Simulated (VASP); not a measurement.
# Ge (I4_1/amd) in VASP: settings compared

The runs below take Ge through relaxation of cell and atoms, single point, with LDA, r2SCAN-based global hybrid with 50 % exact exchange, PBEsol-based screened hybrid with 25 % exact exchange.

All numbers are computed with VASP 6.6.1; they aren't measurements. Logs are shortened: lines on timing, memory, paths and dates and some standing lists are left out, and cuts for length are marked.

**1. The cell of the first run**

Symmetry: I4_1/amd, No. 141, tetragonal system. The conventional cell has a = 5.149 Å, b = 5.149 Å, c = 2.795 Å, α = 90.00°, β = 90.00°, γ = 90.00°. Within 3.5 Å of Ge (site symmetry -4m2) lie 10 Ge at 2.67 to 3.32 Å.

**2. Relaxation of cell and atoms, LDA**

The input, INCAR:

```
ALGO = Normal ; EDIFF = 1E-7
EDIFFG = -0.01 ; ENCUT = 600
IBRION = 2 ; ISIF = 3
ISMEAR = -1 ; LASPH = T
LCHARG = F ; LREAL = F
LWAVE = F ; NELM = 80
NSW = 60 ; PREC = Accurate
SIGMA = 0.05
```

The input, KPOINTS:

```
k-points
0
Gamma
  11 11 11
```

The input, POSCAR:

```
Ge
1.0
   -2.5744897190      2.5744897190      1.3974126432
    2.5744897190     -2.5744897190      1.3974126432
    2.5744897190      2.5744897190     -1.3974126432
Ge
2
Direct
    0.5000000000      0.5000000000      0.0000000000
    0.2500000000      0.7500000000      0.5000000000
```

Potentials or basis: VASP PAW LDA potentials, release 64 (Ge_d).

Run with:

```console
$ cat potpaw_LDA.64/Ge_d/POTCAR > POTCAR
$ mpirun -np 1 vasp_std > vasp.out
```

OUTCAR:

```text
EDIFF = 1E-7
   EDIFFG = -0.01
   ENCUT = 600
   IBRION = 2
   ISIF = 3
   ISMEAR = -1
   LASPH = T
   LREAL = F
   NELM = 80
   NSW = 60
   PREC = Accurate

 ion  position               nearest neighbor table
   1  0.500  0.500  0.000-   2 2.67   2 2.67   2 2.67   2 2.67
   2  0.250  0.750  0.500-   1 2.67   1 2.67   1 2.67   1 2.67

  LATTYP: Found a body centered tetragonal cell.
 ALAT       =     5.1489794380
 C/A-ratio  =     0.5427920853

  Lattice vectors:

 A1 = (  -2.5744897190,   2.5744897190,   1.3974126432)
 A2 = (   2.5744897190,  -2.5744897190,   1.3974126432)
 A3 = (   2.5744897190,   2.5744897190,  -1.3974126432)

Analysis of symmetry for initial positions (statically):
=====================================================================
 Subroutine PRICEL returns:
 Original cell was already a primitive cell.

 Routine SETGRP: Setting up the symmetry group for a
 body centered tetragonal supercell.

 Subroutine GETGRP returns: Found 16 space group operations
 (whereof  8 operations were pure point group operations)
 out of a pool of 16 trial point group operations.

The static configuration has the point symmetry D_2d.
 The point group associated with its full space group is D_4h.

Analysis of symmetry for dynamics (positions and initial velocities):
=====================================================================
 Subroutine PRICEL returns:
 Original cell was already a primitive cell.

 Routine SETGRP: Setting up the symmetry group for a
 body centered tetragonal supercell.

 Subroutine GETGRP returns: Found 16 space group operations
 (whereof  8 operations were pure point group operations)
 out of a pool of 16 trial point group operations.

The dynamic configuration has the point symmetry D_2d.
 The point group associated with its full space group is D_4h.

 Subroutine INISYM returns: Found 16 space group operations
 (whereof  8 operations are pure point group operations),
 and found     1 'primitive' translations

----------------------------------------------------------------------------------------

                                     Primitive cell

  volume of cell :      37.0482

  direct lattice vectors                    reciprocal lattice vectors
    -2.574489719  2.574489719  1.397412643     0.000000000  0.194213244  0.357804119
     2.574489719 -2.574489719  1.397412643     0.194213244  0.000000000  0.357804119
[... 93 lines left out ...]
   POTIM  = 0.5000    time-step for ionic-motion
   TEBEG  =    0.0;   TEEND  =   0.0 temperature during run
   PSTRESS=    0.0 pullay stress
   NELECT =      28.0000    total number of electrons
   NUPDOWN=      -1.0000    fix difference up-down
   EMIN   =  10.00;   EMAX   =-10.00  energy-range for DOS
   EFERMI =   0.00;   METHOD = LEGACY
   ISMEAR =    -1;   SIGMA  =   0.05  broadening in eV -4-tet -1-fermi 0-gaus
   EFERMI_NEDOS =   21; number of points for ismear=-14 and -15
   IALGO  =     38    algorithm
   IMIX   =      4    mixing-type and parameters
     AMIX     =   0.40;   BMIX     =  1.00
     AMIX_MAG =   1.60;   BMIX_MAG =  1.00
  volume/ion in A,a.u.               =      18.52       125.01
  Fermi-wavevector in a.u.,A,eV,Ry     =   1.491209  2.817976 30.255333  2.223704
  Thomas-Fermi vector in A             =   2.603893
   LORBIT       =      0    0 simple, 1 ext, 2 COOP (PROOUT), +10 PAW based schemes
   GGA     = CA    functional components
   LHFCALC =     F    Hartree Fock is set to
   AEXX    =    0.0000 exact exchange contribution
   IVDW    =     0    specifies the selected vdW correction
   LEPSILON=     F    determine dielectric tensor
   LRPA    =     F    only Hartree local field effects (RPA)
 conjugate gradient relaxation of ions
 non-spin polarized calculation
  energy-cutoff  :      600.00
  volume of cell :       37.05
 maximum number of plane-waves:      1258
   NGX = 15   NGY = 15   NGZ = 15

--------------------------------------- Ionic step        1  -------------------------------------------

 number of electron      28.0000000 magnetization

 Free energy of the ion-electron system (eV)
  ---------------------------------------------------
  ext. energy  EPLUGINS =         0.00000000
  ---------------------------------------------------
  free energy    TOTEN  =       -10.02455960 eV

  energy without entropy =      -10.01669361  energy(sigma->0) =      -10.02062661

------------------------ aborting loop because EDIFF is reached ----------------------------------------

  FORCE on cell =-STRESS in cart. coord.  units (eV):
  Direction    XX          YY          ZZ          XY          YZ          ZX
  --------------------------------------------------------------------------------------
  -------------------------------------------------------------------------------------
  Total       -0.5271497     -0.5271497     -0.5909142      0.0000000      0.0000000      0.0000000
  in kB      -22.7969907    -22.7969907    -25.5545387      0.0000000      0.0000000      0.0000000
  external PRESSURE =     -23.7161734 kB  Pullay stress =       0.0000000 kB
[... 167 lines left out ...]
--------------------------------------- Ionic step        6  -------------------------------------------

 number of electron      27.9999995 magnetization

 Free energy of the ion-electron system (eV)
  ---------------------------------------------------
  ext. energy  EPLUGINS =         0.00000000
  ---------------------------------------------------
  free energy    TOTEN  =       -10.03279062 eV

  energy without entropy =      -10.02470244  energy(sigma->0) =      -10.02874653

 E-fermi :   6.8794     XC(G=0): -11.7576

 val. band max:        6.8701020583   @ k =   0.4545   0.2727   0.0909
 cond. band min:       6.8968338992   @ k =  -0.1818  -0.2727   0.1818
 fundamental gap:      0.0267318410
 Fermi energy:         6.8793604425

 k-point     1 :       0.0000    0.0000    0.0000
  band No.  band energies     occupation
      1     -18.0084      2.00000
      2     -17.9608      2.00000
      3     -17.9273      2.00000
      4     -17.9266      2.00000
      5     -17.8090      2.00000
      6     -17.8090      2.00000
[... 481 lines left out ...]
      5     -17.8178      2.00000
      6     -17.8006      2.00000
[... 10 lines left out ...]
     17      12.9370      0.00000
     18      15.0757      0.00000

 [... further k-points ...]

------------------------ aborting loop because EDIFF is reached ----------------------------------------

  FORCE on cell =-STRESS in cart. coord.  units (eV):
  Direction    XX          YY          ZZ          XY          YZ          ZX
  --------------------------------------------------------------------------------------
  -------------------------------------------------------------------------------------
  Total       -0.0157150     -0.0157150     -0.0168142      0.0000000      0.0000000      0.0000000
  in kB       -0.7000480     -0.7000480     -0.7490133      0.0000000      0.0000000      0.0000000
  external PRESSURE =      -0.7163698 kB  Pullay stress =       0.0000000 kB
[... 17 lines left out ...]
  FREE ENERGIE OF THE ION-ELECTRON SYSTEM (eV)
  ---------------------------------------------------
  free  energy   TOTEN  =       -10.0327906156 eV

  energy  without entropy=      -10.0247024391  energy(sigma->0) =      -10.02874653

 reached required accuracy - stopping structural energy minimisation
```

Wall time 91 s (1 thread of Intel Xeon 6975P-C (Granite Rapids), shared host); peak memory 0.21 GiB.

Results:

```yaml
Free_energy: -10.0328 eV
Relaxed_volume: 17.98 Å³/atom
Relaxed_cell: a = 3.863 Å, b = 3.863 Å, c = 3.863 Å, α = 97.35°, β = 97.35°, γ = 138.08°
Space_group_after_relaxing_to_0.1_Å: I4_1/amd (No. 141)
Energy_gained_by_relaxing: 4.1 meV/atom
Ionic_steps: 6
Pressure_after_relaxing: -0.1 GPa
Band_gap_on_the_k_mesh: zero (bands 14 and 15 overlap by 4.82 eV)
```

Step by step:
```
step  energy change (eV)  largest force (eV/Å)  pressure (GPa)  volume (Å³)
   1              0.0000                0.0000           -2.37        37.05
   2             -0.0073                0.0000            0.64        35.60
   3             -0.0082                0.0000            0.09        35.94
   4             -0.0082                0.0000           -0.11        35.97
   5             -0.0082                0.0000           -0.07        35.97
   6             -0.0082                0.0000           -0.07        35.97
```

Final structure:
```
CELL_PARAMETERS angstrom
-2.55093 2.55093 1.38178
2.55093 -2.55093 1.38178
2.55093 2.55093 -1.38178
ATOMIC_POSITIONS crystal
Ge 0.50000 0.50000 0.00000
Ge 0.25000 0.75000 0.50000
```

**3. Single point, r2SCAN-based global hybrid with 50 % exact exchange**

POSCAR is that of step 2.

The input, INCAR.step1:

```
SYSTEM = Ge
PREC = Accurate
ENCUT = 450
EDIFF = 1E-5
ISMEAR = -1
SIGMA = 0.05
LREAL = .FALSE.
LASPH = .TRUE.
NELM = 120
ALGO = Normal
ISIF = 2
LWAVE = .TRUE.
LCHARG = .FALSE.
NBANDS = 21
GGA = PE
GGA_COMPAT = .FALSE.
KPAR = 4
```

The input, INCAR.step2:

```
SYSTEM = Ge
PREC = Accurate
ENCUT = 450
EDIFF = 1E-6
ISMEAR = -1
SIGMA = 0.05
LREAL = .FALSE.
LASPH = .TRUE.
NELM = 120
ALGO = Normal
ISIF = 2
LWAVE = .FALSE.
LCHARG = .FALSE.
METAGGA = R2SCAN
LHFCALC = .TRUE.
AEXX = 0.5
LMIXTAU = .TRUE.
PRECFOCK = Normal
NBANDS = 21
ISTART = 1
GGA_COMPAT = .FALSE.
KPAR = 4
```

The input, KPOINTS:

```
Automatic mesh
0
G
  6 6 6
  0 0 0
```

Potentials or basis: VASP PAW PBE potentials, release 64 (Ge_d).

Run with:

```console
$ cat potpaw_PBE.64/Ge_d/POTCAR > POTCAR
$ cp INCAR.step1 INCAR
$ mpirun -np 4 vasp_std > vasp.out
$ cp INCAR.step2 INCAR
$ mpirun -np 4 vasp_std > vasp.out
```

Wall time 55 min (4 MPI ranks of Intel Xeon Platinum 8259CL at 2.50GHz (Skylake/Cascade Lake), shared host); peak memory 0.18 GiB.

Results (log left out):

```
Free energy            : -23.3701 eV
Pressure               : -3.4 GPa
Band gap on the k mesh : zero (bands 14 and 15 overlap by 7.44 eV)
```

Stress tensor (GPa, compression positive):
```
-3.13  0.00  0.00
 0.00 -3.13  0.00
 0.00  0.00 -3.82
```

Levels at points of the mesh, in eV from the Fermi level:
```tsv
k point	band 12	band 13	band 14	band 15	band 16	band 17
(0.00, 0.00, 0.00)	-5.90	-4.42	-4.42	4.22	9.75	9.75
(0.50, 0.00, 0.00)	-9.45	-4.13	-3.89	-3.15	3.33	4.90
(0.50, 0.50, 0.00)	-14.71	0.62	0.62	2.83	2.83	9.77
(0.50, 0.50, 0.50)	-12.50	-9.01	-9.01	8.06	8.06	13.84
```

Caveat: the k points lie up to 0.43 Å⁻¹ apart, too coarse for converged energies and pressures of a metal; the PAW data sets were made with another functional, which shifts forces and pressure a little.

**4. Single point, PBEsol-based screened hybrid with 25 % exact exchange**

POSCAR is that of step 3.

The input, INCAR.step1:

```
SYSTEM = Ge
PREC = Accurate ; ENCUT = 410
EDIFF = 1E-5 ; ISMEAR = -1
SIGMA = 0.05 ; LREAL = .FALSE.
LASPH = .TRUE. ; NELM = 120
ALGO = Normal ; ISIF = 2
LWAVE = .TRUE. ; LCHARG = .FALSE.
NBANDS = 21 ; GGA = PE
GGA_COMPAT = .FALSE. ; KPAR = 4
```

The input, INCAR.step2:

```
SYSTEM = Ge
PREC = Accurate ; ENCUT = 410
EDIFF = 1E-6 ; ISMEAR = -1
SIGMA = 0.05 ; LREAL = .FALSE.
LASPH = .TRUE. ; NELM = 120
ALGO = Normal ; ISIF = 2
LWAVE = .FALSE. ; LCHARG = .FALSE.
GGA = PS ; LHFCALC = .TRUE.
AEXX = 0.25 ; HFSCREEN = 0.207
PRECFOCK = Normal ; NBANDS = 21
ISTART = 1 ; GGA_COMPAT = .FALSE.
KPAR = 4
```

KPOINTS is that of step 3.

Run with:

```console
$ cat potpaw_PBE.64/Ge_d/POTCAR > POTCAR
$ cp INCAR.step1 INCAR
$ mpirun -np 4 vasp_std > vasp.out
$ cp INCAR.step2 INCAR
$ mpirun -np 4 vasp_std > vasp.out
```

Run time: 36 min. Hardware: 4 MPI ranks of Oxide Virtual Turin-like, shared host; peak memory 0.23 GiB.

The run converged. Its results:

- Free energy: -10.6206 eV
- Pressure: -2.6 GPa
- Band gap on the k mesh: zero (bands 14 and 15 overlap by 5.44 eV)

Stress tensor (GPa, compression positive):
```
-2.15  0.00  0.00
 0.00 -2.15  0.00
 0.00  0.00 -3.54
```

Levels at points of the mesh, in eV from the Fermi level:
| k point | band 10 | band 11 | band 12 | band 13 | band 14 | band 15 | band 16 | band 17 | band 18 | band 19 |
| --- | --- | --- | --- | --- | --- | --- | --- | --- | --- | --- |
| (0.00, 0.00, 0.00) | -27.98 | -15.14 | -4.58 | -2.93 | -2.93 | 3.38 | 8.28 | 8.28 | 8.85 | 9.14 |
| (0.50, 0.00, 0.00) | -28.03 | -9.21 | -7.41 | -3.02 | -2.54 | -1.83 | 2.58 | 3.88 | 5.93 | 9.36 |
| (0.50, 0.50, 0.00) | -28.07 | -12.09 | -12.09 | 0.45 | 0.45 | 2.05 | 2.05 | 8.21 | 8.21 | 12.04 |
| (0.50, 0.50, 0.50) | -28.11 | -10.16 | -10.16 | -6.94 | -6.94 | 6.69 | 6.69 | 11.98 | 11.98 | 16.35 |

Caveat: the k points lie up to 0.43 Å⁻¹ apart, too coarse for converged energies and pressures of a metal; the PAW data sets were made with another functional, which shifts forces and pressure a little.

**5. The runs side by side**

```tsv
task	level	potentials or basis	cell	k mesh	cutoff (eV)	grid for exact exchange (PRECFOCK)	share of exact exchange	screening parameter	gap on the mesh (eV)	pressure (GPa)
relaxation of cell and atoms	LDA	VASP PAW LDA potentials, release 64 (Ge_d)	relaxed	11 × 11 × 11	600	-	-	-	none	-0.1
single point	r2SCAN-based global hybrid with 50 % exact exchange	VASP PAW PBE potentials, release 64 (Ge_d)	as given	6 × 6 × 6	450	Normal	0.5	-	none	-3.4
single point	PBEsol-based screened hybrid with 25 % exact exchange	VASP PAW PBE potentials, release 64 (Ge_d)	as given	6 × 6 × 6	410	Normal	0.25	0.207 1/Å	none	-2.6
```

Alike in all rows: no spin polarisation; smearing fermi-dirac 0.05 eV.

Caveats: some runs use coarse meshes; the PAW data sets were made with another functional, which shifts forces and pressure a little (at least some runs).

Absolute energies hang on the potentials; compare differences alone.

The gap in the log of VASP goes by the Fermi energy; the results here count the filled bands.